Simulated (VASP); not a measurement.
# P in VASP: notebook

The runs below take P through single point, with PBE+D3(BJ).

Program: VASP 6.6.1. These are calculated values, not measurements. Logs are shortened: lines on timing, memory, paths and dates and some standing lists are left out, and cuts for length are marked.

## Step 1: The cell of the first run

The cell holds a slab with vacuum, 4 atoms: a = 3.296 Å, b = 4.439 Å, c = 30.338 Å, α = 90.00°, β = 90.00°, γ = 90.00°.

## Step 2: Single point, PBE+D3(BJ)

File INCAR:

```
SYSTEM = P
PREC = Accurate
ENCUT = 400
EDIFF = 1E-6
ISMEAR = 0
SIGMA = 0.01
LREAL = .False.
LASPH = .True.
NELM = 120
ALGO = Normal
ISIF = 2
LWAVE = .False.
LCHARG = .False.
LDIPOL = .True.
IDIPOL = 3
DIPOL = 0.5 0.5 0.500
GGA = PE
IVDW = 12
NBANDS = 18
GGA_COMPAT = .False.
NELMDL = -8
```

File KPOINTS:

```
regular mesh
0
Gamma
  10 8 1
  0 0 0
```

File POSCAR:

```
P
1.0
    3.2957345670      0.0000000000      0.0000000000
    0.0000000000      4.4393650629      0.0000000000
    0.0000000000      0.0000000000     30.3376758692
P
4
Direct
    0.0000000000      0.5824880862      0.4650077344
    0.5000000000      0.9175119138      0.4650077344
    0.5000000000      0.0824880862      0.5349922656
    0.0000000000      0.4175119138      0.5349922656
```

Potentials or basis: VASP PAW PBE potentials, release 64 (P).

The run is started by

```sh
$ cat potpaw_PBE.64/P/POTCAR > POTCAR
$ mpirun -np 1 vasp_std > vasp.out
```

OUTCAR:

```text
SYSTEM = P
   PREC = Accurate
   ENCUT = 400
   EDIFF = 1E-6
   ISMEAR = 0
   LREAL = .False.
   LASPH = .True.
   NELM = 120
   ISIF = 2
   GGA = PE
   IVDW = 12
   NELMDL = -8
 IVDW          = 12

 ion  position               nearest neighbor table
   1  0.000  0.582  0.465-   2 2.22   2 2.22   4 2.25
   2  0.500  0.918  0.465-   1 2.22   1 2.22   3 2.25
   3  0.500  0.082  0.535-   4 2.22   4 2.22   2 2.25
   4  0.000  0.418  0.535-   3 2.22   3 2.22   1 2.25

  LATTYP: Found a simple orthorhombic cell.
 ALAT       =     3.2957345670
 B/A-ratio  =     1.3470032166
 C/A-ratio  =     9.2051332571

  Lattice vectors:

 A1 = (   3.2957345670,   0.0000000000,   0.0000000000)
 A2 = (   0.0000000000,   4.4393650629,   0.0000000000)
 A3 = (   0.0000000000,   0.0000000000,  30.3376758692)

Analysis of symmetry for initial positions (statically):
=====================================================================
 Subroutine PRICEL returns:
 Original cell was already a primitive cell.

 Routine SETGRP: Setting up the symmetry group for a
 simple orthorhombic supercell.

 Subroutine GETGRP returns: Found  8 space group operations
 (whereof  4 operations were pure point group operations)
 out of a pool of  8 trial point group operations.

The static configuration has the point symmetry C_2h.
 The point group associated with its full space group is D_2h.

Analysis of symmetry for dynamics (positions and initial velocities):
=====================================================================
 Subroutine PRICEL returns:
 Original cell was already a primitive cell.

 Routine SETGRP: Setting up the symmetry group for a
 simple orthorhombic supercell.

 Subroutine GETGRP returns: Found  8 space group operations
 (whereof  4 operations were pure point group operations)
 out of a pool of  8 trial point group operations.

The dynamic configuration has the point symmetry C_2h.
 The point group associated with its full space group is D_2h.

 Subroutine INISYM returns: Found  8 space group operations
 (whereof  4 operations are pure point group operations),
 and found     1 'primitive' translations

----------------------------------------------------------------------------------------

                                     Primitive cell

  volume of cell :     443.8696

  direct lattice vectors                    reciprocal lattice vectors
     3.295734567  0.000000000  0.000000000     0.303422493  0.000000000  0.000000000
     0.000000000  4.439365063  0.000000000     0.000000000  0.225257438  0.000000000
     0.000000000  0.000000000 30.337675869     0.000000000  0.000000000  0.032962314

  length of vectors
     3.295734567  4.439365063 30.337675869     0.303422493  0.225257438  0.032962314

  position of ions in fractional coordinates (direct lattice)
     0.000000000  0.582488086  0.465007734
     0.500000000  0.917511914  0.465007734
     0.500000000  0.082488086  0.534992266
     0.000000000  0.417511914  0.534992266

  ion indices of the primitive-cell ions
   primitive index   ion index
                 1           1
                 2           2
                 3           3
                 4           4

----------------------------------------------------------------------------------------

 KPOINTS: regular mesh

Automatic generation of k-mesh.
 Grid dimensions read from file:
 generate k-points for:   10    8    1

 Generating k-lattice:

  Cartesian coordinates                     Fractional coordinates (reciprocal lattice)
     0.030342249  0.000000000  0.000000000     0.100000000  0.000000000  0.000000000
     0.000000000  0.028157180  0.000000000     0.000000000  0.125000000  0.000000000
     0.000000000  0.000000000  0.032962314     0.000000000  0.000000000  1.000000000

  Length of vectors
     0.030342249  0.028157180  0.032962314

  Shift w.r.t. Gamma in fractional coordinates (k-lattice)
     0.000000000  0.000000000  0.000000000

 Subroutine IBZKPT returns following result:
 ===========================================

 Found     30 irreducible k-points:

 Following reciprocal coordinates:
            Coordinates               Weight
  0.000000  0.000000  0.000000      1.000000
  0.100000  0.000000  0.000000      2.000000
  0.200000  0.000000  0.000000      2.000000
  0.300000  0.000000  0.000000      2.000000
  0.400000  0.000000  0.000000      2.000000
  0.500000  0.000000  0.000000      1.000000
[... 16 lines left out ...]
  0.400000  0.375000  0.000000      4.000000
  0.500000  0.375000  0.000000      2.000000
 [... further k-points ...]
   k-points           NKPTS =     30   k-points in BZ     NKDIM =     30   number of bands    NBANDS=     18
   number of dos      NEDOS =    301   number of ions     NIONS =      4
   total plane-waves  NPLWV = 144000
   dimension x,y,z NGX =    24 NGY =   30 NGZ =  200
   dimension x,y,z NGXF=    48 NGYF=   60 NGZF=  400
   ions per type =               4
   NGX,Y,Z   is equivalent  to a cutoff of  12.11, 11.23, 10.96 a.u.
   NGXF,Y,Z  is equivalent  to a cutoff of  24.21, 22.47, 21.92 a.u.
 SYSTEM =  P
   PREC   = accura    normal or accurate (medium, high low for compatibility)
   ISTART =      0    job   : 0-new  1-cont  2-samecut
   ICHARG =      2    charge: 1-file 2-atom 10-const
   ISPIN  =      1    spin polarized calculation?
   LNONCOLLINEAR =      F non collinear calculations
   LSORBIT =      F    spin-orbit coupling
   LASPH  =      T    aspherical Exc in radial PAW
   ENCUT  =  400.0 eV  29.40 Ry    5.42 a.u.   5.37  7.24 49.47*2*pi/ulx,y,z
   NELM   =    120;   NELMIN=  2; NELMDL= -8     # of ELM steps
   EDIFF  = 0.1E-05   stopping-criterion for ELM
   LREAL  =      F    real-space projection
   EDIFFG = 0.1E-04   stopping-criterion for IOM
   NSW    =      0    number of steps for IOM
   IBRION =     -1    ionic relax: 0-MD 1-quasi-New 2-CG
   NFREE  =      0    steps in history (QN), initial steepest desc. (CG)
   ISIF   =      2    stress and relaxation
   ISYM   =      2    0-nonsym 1-usesym 2-fastsym
   POTIM  = 0.5000    time-step for ionic-motion
   TEBEG  =    0.0;   TEEND  =   0.0 temperature during run
   PSTRESS=    0.0 pullay stress
   NELECT =      20.0000    total number of electrons
   NUPDOWN=      -1.0000    fix difference up-down
   EMIN   =  10.00;   EMAX   =-10.00  energy-range for DOS
   EFERMI =   0.00;   METHOD = LEGACY
   ISMEAR =     0;   SIGMA  =   0.01  broadening in eV -4-tet -1-fermi 0-gaus
   EFERMI_NEDOS =   21; number of points for ismear=-14 and -15
   IALGO  =     38    algorithm
   IMIX   =      4    mixing-type and parameters
     AMIX     =   0.40;   BMIX     =  1.00
     AMIX_MAG =   1.60;   BMIX_MAG =  1.00
  volume/ion in A,a.u.               =     110.97       748.84
  Fermi-wavevector in a.u.,A,eV,Ry     =   0.582550  1.100859  4.617331  0.339364
  Thomas-Fermi vector in A             =   1.627498
   LORBIT       =      0    0 simple, 1 ext, 2 COOP (PROOUT), +10 PAW based schemes
   GGA     = PE    functional components
   LHFCALC =     F    Hartree Fock is set to
   AEXX    =    0.0000 exact exchange contribution
   IVDW    =    12    specifies the selected vdW correction
   LEPSILON=     F    determine dielectric tensor
   LRPA    =     F    only Hartree local field effects (RPA)
 non-spin polarized calculation
 Gauss-broadening in eV      SIGMA  =   0.01
  energy-cutoff  :      400.00
  volume of cell :      443.87
 maximum number of plane-waves:      8140
 NGX is ok and might be reduce to    24

 dipolmoment           0.000000      0.000000     -0.000000 electrons x Angstroem

 number of electron      20.0000007 magnetization

 dipolmoment           0.000000      0.000000      0.000000 electrons x Angstroem

 Free energy of the ion-electron system (eV)
  ---------------------------------------------------
  ext. energy  EPLUGINS =         0.00000000
  ---------------------------------------------------
  free energy    TOTEN  =       -21.44990746 eV

  energy without entropy =      -21.44990746  energy(sigma->0) =      -21.44990746

 E-fermi :  -2.9571     XC(G=0):  -2.0681

 val. band max:       -3.0338984459   @ k =   0.0000   0.0000   0.0000
 cond. band min:      -2.2880143935   @ k =   0.0000   0.0000   0.0000
 fundamental gap:      0.7458840524
 Fermi energy:        -2.9571478443

 k-point     1 :       0.0000    0.0000    0.0000
  band No.  band energies     occupation
      1     -18.1762      2.00000
      2     -15.5640      2.00000
      3     -12.0516      2.00000
      4      -8.8116      2.00000
      5      -7.7267      2.00000
      6      -7.5849      2.00000
[... 10 lines left out ...]
     17       1.9354      0.00000
     18       2.1548      0.00000

 k-point     2 :       0.1000    0.0000    0.0000
  band No.  band energies     occupation
      1     -18.0564      2.00000
      2     -15.4395      2.00000
      3     -12.1221      2.00000
      4      -8.7178      2.00000
      5      -7.7210      2.00000
      6      -7.6199      2.00000
[... 10 lines left out ...]
     17       2.0739      0.00000
     18       2.2705      0.00000

 k-point     3 :       0.2000    0.0000    0.0000
  band No.  band energies     occupation
      1     -17.6995      2.00000
      2     -15.0668      2.00000
      3     -12.4434      2.00000
      4      -8.4705      2.00000
      5      -8.4503      2.00000
      6      -8.0146      2.00000
[... 412 lines left out ...]
 k-point    23 :       0.4000    0.3750    0.0000
  band No.  band energies     occupation
      1     -15.7023      2.00000
      2     -14.8973      2.00000
      3     -12.8268      2.00000
      4     -11.9043      2.00000
      5      -8.9339      2.00000
      6      -8.2472      2.00000
[... 10 lines left out ...]
     17       3.6014      0.00000
     18       3.6419      0.00000

 k-point    24 :       0.5000    0.3750    0.0000
  band No.  band energies     occupation
      1     -14.9826      2.00000
      2     -14.9826      2.00000
      3     -12.7820      2.00000
      4     -12.7820      2.00000
      5      -8.2443      2.00000
      6      -8.2443      2.00000
[... 10 lines left out ...]
     17       3.0969      0.00000
     18       3.0969      0.00000

 [... further k-points ...]

------------------------ aborting loop because EDIFF is reached ----------------------------------------

 vacuum level on the upper side and lower side of the slab       (xc-potential included)        -0.008        -0.008

 Edisp (eV)   -0.98945

 E8    (eV) :    -0.4015

  FORCE on cell =-STRESS in cart. coord.  units (eV):
  Direction    XX          YY          ZZ          XY          YZ          ZX
  --------------------------------------------------------------------------------------
  -------------------------------------------------------------------------------------
  Total      -0.14814    -0.15414    -0.16669     0.00000     0.00000     0.00000
  in kB      -0.53472    -0.55637    -0.60170     0.00000     0.00000     0.00000
  external pressure =       -0.56 kB  Pullay stress =        0.00 kB

 VOLUME and BASIS-vectors are now :
 -----------------------------------------------------------------------------
  energy-cutoff  :      400.00
  volume of cell :      443.87
      direct lattice vectors                 reciprocal lattice vectors
     3.295734567  0.000000000  0.000000000     0.303422493  0.000000000  0.000000000
     0.000000000  4.439365063  0.000000000     0.000000000  0.225257438  0.000000000
     0.000000000  0.000000000 30.337675869     0.000000000  0.000000000  0.032962314

 POSITION                                       TOTAL-FORCE (eV/Angst)
 -----------------------------------------------------------------------------------
      0.00000      2.58588     14.10725         0.000000      0.035593      0.037200
      1.64787      4.07317     14.10725        -0.000000     -0.035593      0.037200
      1.64787      0.36619     16.23042        -0.000000      0.035593     -0.037200
      0.00000      1.85349     16.23042        -0.000000     -0.035593     -0.037200
 -----------------------------------------------------------------------------------
    total drift:                               -0.000000      0.000000      0.000000

  FREE ENERGIE OF THE ION-ELECTRON SYSTEM (eV)
  ---------------------------------------------------
  free  energy   TOTEN  =       -22.4393549559 eV

  energy  without entropy=      -22.4393549559  energy(sigma->0) =      -22.43935496

 vacuum level on the upper side and lower side of the slab         1.871         1.871
```

Run time: 3.5 min. Hardware: 1 thread of Intel Xeon (Emerald Rapids), shared host; peak memory 0.44 GiB.

What came out:

- Free energy: -22.4394 eV
- Largest force: 0.051 eV/Å
- Band gap on the k mesh: 0.75 eV
- Dispersion energy per atom: -0.247 eV

Forces on the atoms (eV/Å):
```
P    0.000  0.036  0.037
P    0.000 -0.036  0.037
P    0.000  0.036 -0.037
P    0.000 -0.036 -0.037
```

Levels at points of the mesh, in eV from the valence-band top:
```tsv
k point	band 7	band 8	band 9	band 10	band 11	band 12	band 13	band 14
(0.00, 0.00, 0.00)	-3.45	-1.87	-1.75	0.00	0.75	1.58	2.75	3.47
(0.50, 0.00, 0.00)	-2.74	-2.74	-2.03	-2.03	1.31	1.31	1.96	1.96
(0.00, 0.50, 0.00)	-2.55	-2.55	-1.03	-1.03	2.11	2.11	3.49	3.49
(0.50, 0.50, 0.00)	-4.87	-4.87	-1.31	-1.31	2.42	2.42	4.28	4.28
```

## Step 3: Single point, PBE+D3(BJ)

File INCAR:

```
PREC = Accurate ; ENCUT = 400
EDIFF = 1E-6 ; ISMEAR = 0
SIGMA = 0.01 ; LREAL = F
LASPH = T ; NELM = 120
ALGO = Normal ; ISIF = 2
LWAVE = F ; LCHARG = T
LDIPOL = T ; IDIPOL = 3
DIPOL = 0.5 0.5 0.500 ; GGA = PE
IVDW = 12 ; LELF = T
LVHAR = T ; LVACPOTAV = T
NBANDS = 18 ; GGA_COMPAT = F
NELMDL = -8
```

File KPOINTS:

```
regular mesh
0
Gamma
  10 8 1
```

File POSCAR:

```
P
1.0
    3.2961956652      0.0000000000      0.0000000000
    0.0000000000      4.4391253104      0.0000000000
    0.0000000000      0.0000000000     30.3376758692
P
4
Direct
    0.0000000000      0.5825037743      0.4650088302
    0.5000000000      0.9174962257      0.4650088302
    0.5000000000      0.0825037743      0.5349911698
    0.0000000000      0.4174962257      0.5349911698
```

Potentials or basis: VASP PAW PBE potentials, release 64 (P).

The run is started by

```sh
$ cat potpaw_PBE.64/P/POTCAR > POTCAR
$ mpirun -np 1 vasp_std > vasp.out
```

Run time: 3 min. Hardware: 1 thread of Intel Xeon (Emerald Rapids), shared host; peak memory 0.45 GiB.

The run converged. Its results:

```yaml
Free_energy: -22.4394 eV
Largest_force: 0.050 eV/Å
Band_gap_on_the_k_mesh: 0.75 eV
Dispersion_energy_per_atom: -0.247 eV
```

Forces in eV/Å, atoms in the order of the input:
```
P    0.000  0.034  0.037
P    0.000 -0.034  0.037
P    0.000  0.034 -0.037
P    0.000 -0.034 -0.037
```

Levels at points of the mesh, in eV from the valence-band top:
```
           k point  band 8  band 9  band 10  band 11  band 12  band 13
(0.00, 0.00, 0.00)   -1.87   -1.76     0.00     0.75     1.58     2.74
(0.50, 0.00, 0.00)   -2.74   -2.03    -2.03     1.31     1.31     1.96
(0.00, 0.50, 0.00)   -2.55   -1.03    -1.03     2.11     2.11     3.48
(0.50, 0.50, 0.00)   -4.87   -1.31    -1.31     2.42     2.42     4.28
```
